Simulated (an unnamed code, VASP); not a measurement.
# Two plane-wave programs on CsBr

```
Cs Br
1.0
     4.28600    0.00000    0.00000
     0.00000    4.28600    0.00000
     0.00000    0.00000    4.28600
Cs Br
1 1
Direct
  0.00323 0.99804 0.00210
  0.49462 0.50326 0.49651
```

Alike in both runs: task single point; functional PBE; k mesh 3 × 3 × 3; occupations fermi-dirac, width 0.05 eV; no spin polarisation.

|  | VASP | unnamed code |
| --- | --- | --- |
| version | VASP 6.6.1 | unnamed code |
| potentials or method | VASP PAW PBE potentials, release 64 (Cs_sv, Br), cutoff 500 eV | plane waves, PAW |
| valence electrons in the cell | 16 | 16 |

```csv
,VASP,unnamed code,unnamed code less VASP
rms of the force components (eV/Å),0.025,0.025,-0.0006
```

Atom by atom the forces differ by 0.001 eV/Å (rms over components). The functional is the same, so the differences come from potentials, cutoffs and numerics.

The k mesh is coarse, so the values compare programs but aren't converged. Neither program's run includes spin-orbit coupling.

Run times:

- unnamed code: 1.4 s of wall time on 1 thread of an Arm Neoverse V2.

Each time is that of a single run on a shared host, so it is rough. A time includes anything else that the run computed. The unnamed code was a development build.
